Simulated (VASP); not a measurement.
# CuB2 (P6/mmm) in VASP: notebook, part 2 of 2

VASP 6.6.1. Earlier steps stand in the parts before.

## Step 3: Single point, PBEsol (volume scaled by 0.980)

INCAR

```
PREC = Accurate
ENCUT = 520
EDIFF = 1E-6
ISMEAR = 0
SIGMA = 0.05
LREAL = F
LASPH = T
NELM = 100
ALGO = Normal
ISIF = 2
LWAVE = F
LCHARG = T
GGA = PS
LELF = T
LVHAR = T
NBANDS = 16
```

KPOINTS

```
regular mesh
0
Gamma
  12 12 10
```

POSCAR

```
CuB2
1.0
    2.9636371922      0.0000000000      0.0000000000
   -1.4818185961      2.5665850961      0.0000000000
    0.0000000000      0.0000000000      3.2503691905
Cu B
1 2
Direct
    0.0000000000      0.0000000000      0.0000000000
    0.3333333333      0.6666666667      0.5000000000
    0.6666666667      0.3333333333      0.5000000000
```

Potentials or basis: VASP PAW PBE potentials, release 64 (Cu, B).

Command:

```bash
$ cat potpaw_PBE.64/Cu/POTCAR potpaw_PBE.64/B/POTCAR > POTCAR
$ mpirun -np 1 vasp_std > vasp.out
```

OUTCAR:

```text
PREC = Accurate
   ENCUT = 520
   EDIFF = 1E-6
   ISMEAR = 0
   LREAL = F
   LASPH = T
   NELM = 100
   ISIF = 2
   GGA = PS

 ion  position               nearest neighbor table
   1  0.000  0.000  0.000-   2 2.36   3 2.36   2 2.36   3 2.36   3 2.36   3 2.36   2 2.36   2 2.36
                             3 2.36   3 2.36   2 2.36   2 2.36
   2  0.333  0.667  0.500-   3 1.71   3 1.71   3 1.71   1 2.36   1 2.36   1 2.36   1 2.36   1 2.36
                             1 2.36
   3  0.667  0.333  0.500-   2 1.71   2 1.71   2 1.71   1 2.36   1 2.36   1 2.36   1 2.36   1 2.36
                             1 2.36

  LATTYP: Found a hexagonal cell.
 ALAT       =     2.9636371922
 C/A-ratio  =     1.0967500337

  Lattice vectors:

 A1 = (   2.9636371922,   0.0000000000,   0.0000000000)
 A2 = (  -1.4818185961,   2.5665850961,   0.0000000000)
 A3 = (   0.0000000000,   0.0000000000,   3.2503691905)

Analysis of symmetry for initial positions (statically):
=====================================================================
 Subroutine PRICEL returns:
 Original cell was already a primitive cell.

 Routine SETGRP: Setting up the symmetry group for a
 hexagonal supercell.

 Subroutine GETGRP returns: Found 24 space group operations
 (whereof 24 operations were pure point group operations)
[... 165 lines left out ...]
  energy without entropy =      -17.26835182  energy(sigma->0) =      -17.26899775

 E-fermi :   7.5805     XC(G=0): -12.6766

 val. band max:        7.5758449920   @ k =   0.1667   0.0833   0.4000
 cond. band min:       7.6084940869   @ k =   0.5000   0.0000   0.5000
 fundamental gap:      0.0326490949
 Fermi energy:         7.5805402848

 k-point     1 :       0.0000    0.0000    0.0000
  band No.  band energies     occupation
      1      -6.2653      2.00000
      2       3.4237      2.00000
      3       3.6657      2.00000
      4       3.6657      2.00000
      5       4.5496      2.00000
      6       4.6236      2.00000
[... 433 lines left out ...]
      3       3.1114      2.00000
      4       3.5735      2.00000
      5       4.0075      2.00000
      6       4.5649      2.00000
[... 8 lines left out ...]
     15      22.0038      0.00000
     16      23.2001      0.00000

 [... further k-points ...]
[... 5 lines left out ...]
  --------------------------------------------------------------------------------------
  -------------------------------------------------------------------------------------
  Total        0.6643214      0.6643214      0.6647878     -0.0000000     -0.0000000      0.0000000
  in kB       43.0502229     43.0502229     43.0804496     -0.0000000     -0.0000000      0.0000000
  external PRESSURE =      43.0602985 kB  Pullay stress =       0.0000000 kB

 VOLUME and BASIS-vectors are now :
 -----------------------------------------------------------------------------
  energy-cutoff  :      520.00
  volume of cell :       24.72
      direct lattice vectors                 reciprocal lattice vectors
     2.963637192  0.000000000  0.000000000     0.337423219  0.194811386  0.000000000
    -1.481818596  2.566585096  0.000000000     0.000000000  0.389622772  0.000000000
     0.000000000  0.000000000  3.250369190     0.000000000  0.000000000  0.307657359

 POSITION                                       TOTAL-FORCE (eV/Angst)
 -----------------------------------------------------------------------------------
      0.00000      0.00000      0.00000         0.000000      0.000000     -0.000000
     -0.00000      1.71106      1.62518        -0.000000      0.000000      0.000000
      1.48182      0.85553      1.62518         0.000000     -0.000000     -0.000000
 -----------------------------------------------------------------------------------
    total drift:                               -0.000000      0.000000      0.000000

  FREE ENERGIE OF THE ION-ELECTRON SYSTEM (eV)
  ---------------------------------------------------
  free  energy   TOTEN  =       -17.2696436755 eV

  energy  without entropy=      -17.2683518162  energy(sigma->0) =      -17.26899775
```

OSZICAR:

```text
N       E                     dE             d eps       ncg     rms          rms(c)
DAV:   1     0.606573854648E+02    0.60657E+02   -0.76451E+03  3944   0.141E+03
DAV:   2    -0.199727396978E+02   -0.80630E+02   -0.72262E+02  4144   0.247E+02
DAV:   3    -0.232739999921E+02   -0.33013E+01   -0.31097E+01  4584   0.517E+01
DAV:   4    -0.233092634715E+02   -0.35263E-01   -0.35243E-01  4328   0.509E+00
DAV:   5    -0.233097030490E+02   -0.43958E-03   -0.43953E-03  5024   0.575E-01    0.178E+01
DAV:   6    -0.241508971941E+02   -0.84119E+00   -0.44568E+01  4208   0.219E+02    0.152E+01
DAV:   7    -0.174946770049E+02    0.66562E+01   -0.15715E+01  4528   0.127E+02    0.399E+00
DAV:   8    -0.174527995835E+02    0.41877E-01   -0.29197E+00  4480   0.547E+01    0.345E+00
DAV:   9    -0.173092353984E+02    0.14356E+00   -0.91563E-01  4584   0.360E+01    0.145E+00
DAV:  10    -0.172691450596E+02    0.40090E-01   -0.10266E-01  4592   0.119E+01    0.132E-01
DAV:  11    -0.172699873544E+02   -0.84229E-03   -0.71213E-03  4672   0.863E-01    0.139E-01
DAV:  12    -0.172697429242E+02    0.24443E-03   -0.18712E-04  5064   0.505E-01    0.763E-02
DAV:  13    -0.172696421462E+02    0.10078E-03   -0.22476E-04  4616   0.586E-01    0.479E-03
DAV:  14    -0.172696437231E+02   -0.15769E-05   -0.19059E-05  3968   0.416E-02    0.336E-03
DAV:  15    -0.172696436755E+02    0.47655E-07   -0.89823E-08  2144   0.479E-03
   1 F= -.17269644E+02 E0= -.17268998E+02  d E =-.129186E-02
```

stdout:

```text
POSCAR found type information on POSCAR CuB
 POSCAR found :  2 types and       3 ions
 scaLAPACK will be used
 -----------------------------------------------------------------------------
|                                                                             |
|                                                                             |
|     You enforced a specific xc type in the INCAR file but a different       |
|     I HOPE YOU KNOW WHAT YOU ARE DOING!                                     |
|                                                                             |
 -----------------------------------------------------------------------------

 LDA part: xc-table for (Slater+PW92), standard interpolation
 POSCAR, INCAR and KPOINTS ok, starting setup
 FFT: planning ... GRIDC
 FFT: planning ... GRID_SOFT
 FFT: planning ... GRID
 WAVECAR not read
 entering main loop
```

Wall time 18 s (1 thread of Intel Xeon 6975P-C (Granite Rapids), shared host); peak memory 0.16 GiB.

What came out:

```
Free energy : -17.2696 eV
Pressure    : 4.3 GPa
```

Caveat: the PAW data sets were made with another functional, which shifts forces and pressure a little.

## Step 4: Single point, PBEsol (volume scaled by 1.020)

INCAR

```
ALGO = Normal ; EDIFF = 1E-6
ENCUT = 520 ; GGA = PS
ISIF = 2 ; ISMEAR = 0
LASPH = T ; LCHARG = F
LREAL = F ; LWAVE = F
NBANDS = 16 ; NELM = 80
PREC = Accurate ; SIGMA = 0.05
```

KPOINTS

```
k-points
0
Gamma
  12 12 10
```

POSCAR

```
CuB2
1.0
    2.9881040484      0.0000000000      0.0000000000
   -1.4940520242      2.5877740150      0.0000000000
    0.0000000000      0.0000000000      3.3278629276
Cu B
1 2
Direct
    0.0000000000      0.0000000000      0.0000000000
    0.3333333333      0.6666666667      0.5000000000
    0.6666666667      0.3333333333      0.5000000000
```

Command:

```bash
$ cat potpaw_PBE.64/Cu/POTCAR potpaw_PBE.64/B/POTCAR > POTCAR
$ mpirun -np 1 vasp_std > vasp.out
```

Run time: 21 s. Hardware: 1 thread of Intel Xeon 6975P-C (Granite Rapids), shared host; peak memory 0.17 GiB.

It converged, with:

```yaml
Free_energy: -17.2736 eV
Pressure: -3.4 GPa
```

Levels at points of the mesh, in eV from the Fermi level:
| k point | band 6 | band 7 | band 8 | band 9 | band 10 | band 11 |
| --- | --- | --- | --- | --- | --- | --- |
| (0.00, 0.00, 0.00) | -2.82 | -2.82 | 1.11 | 1.11 | 3.81 | 6.29 |
| (0.50, 0.00, 0.00) | -2.63 | -2.59 | -2.12 | 3.12 | 3.38 | 5.79 |
| (0.00, 0.00, 0.50) | -3.16 | -2.86 | 0.59 | 0.59 | 8.43 | 8.43 |
| (0.50, 0.00, 0.50) | -2.62 | -2.57 | -1.36 | -0.01 | 0.11 | 6.19 |

Caveat: the PAW data sets were made with another functional, which shifts forces and pressure a little.

## Step 5: Single point, PBEsol (volume scaled by 1.040)

INCAR

```
SYSTEM = CuB2
PREC = Accurate ; ENCUT = 520
EDIFF = 1E-7 ; ISMEAR = 0
SIGMA = 0.05 ; LREAL = .False.
LASPH = .True. ; NELM = 100
ALGO = Normal ; ISIF = 2
LWAVE = .False. ; LCHARG = .False.
GGA = PS ; NBANDS = 16
```

KPOINTS

```
regular mesh
0
Gamma
  12 12 10
  0 0 0
```

POSCAR

```
CuB2
1.0
    2.9981691311      0.0000000000      0.0000000000
   -1.4990845655      2.5964906324      0.0000000000
    0.0000000000      0.0000000000      3.3703714887
Cu B
1 2
Direct
    0.0000000000      0.0000000000      0.0000000000
    0.3333333333      0.6666666667      0.5000000000
    0.6666666667      0.3333333333      0.5000000000
```

Command:

```bash
$ cat potpaw_PBE.64/Cu/POTCAR potpaw_PBE.64/B/POTCAR > POTCAR
$ mpirun -np 1 vasp_std > vasp.out
```

Wall time 20 s (1 thread of Intel Xeon 6975P-C (Granite Rapids), shared host); peak memory 0.17 GiB.

It converged, with:

| Item | Value |
| --- | --- |
| Free energy | -17.2595 eV |
| Pressure | -6.1 GPa |

Levels at points of the mesh, in eV from the Fermi level:
```
           k point  band 5  band 6  band 7  band 8  band 9  band 10  band 11  band 12
(0.00, 0.00, 0.00)   -3.05   -2.74   -2.74    1.12    1.12     3.57     6.36     6.36
(0.50, 0.00, 0.00)   -2.89   -2.53   -2.52   -2.06    3.05     3.33     5.74     5.96
(0.00, 0.00, 0.50)   -3.05   -3.05   -2.81    0.64    0.64     8.40     8.40     8.50
(0.50, 0.00, 0.50)   -3.86   -2.57   -2.50   -1.37   -0.03     0.13     6.17     9.12
```

Caveat: the PAW data sets were made with another functional, which shifts forces and pressure a little.

## Step 6: Overview

| cell | gap on the mesh (eV) | pressure (GPa) |
| --- | --- | --- |
| a = 2.949, b = 2.949, c = 3.215 Å, angles 90.0, 90.0, 120.0°, 3 atoms | none | 8.8 |
| a = 2.964, b = 2.964, c = 3.250 Å, angles 90.0, 90.0, 120.0°, 3 atoms | none | 4.3 |
| a = 2.988, b = 2.988, c = 3.328 Å, angles 90.0, 90.0, 120.0°, 3 atoms | none | -3.4 |
| a = 2.998, b = 2.998, c = 3.370 Å, angles 90.0, 90.0, 120.0°, 3 atoms | none | -6.1 |

Alike in all rows: task single point; level PBEsol; potentials or basis VASP PAW PBE potentials, release 64 (Cu, B); no spin polarisation; k mesh 12 × 12 × 10; cutoff (eV) 520; smearing gaussian 0.05 eV.

Caveats: the PAW data sets were made with another functional, which shifts forces and pressure a little.

Total energies depend on the potentials used, so only differences within one code and one set of settings carry meaning.
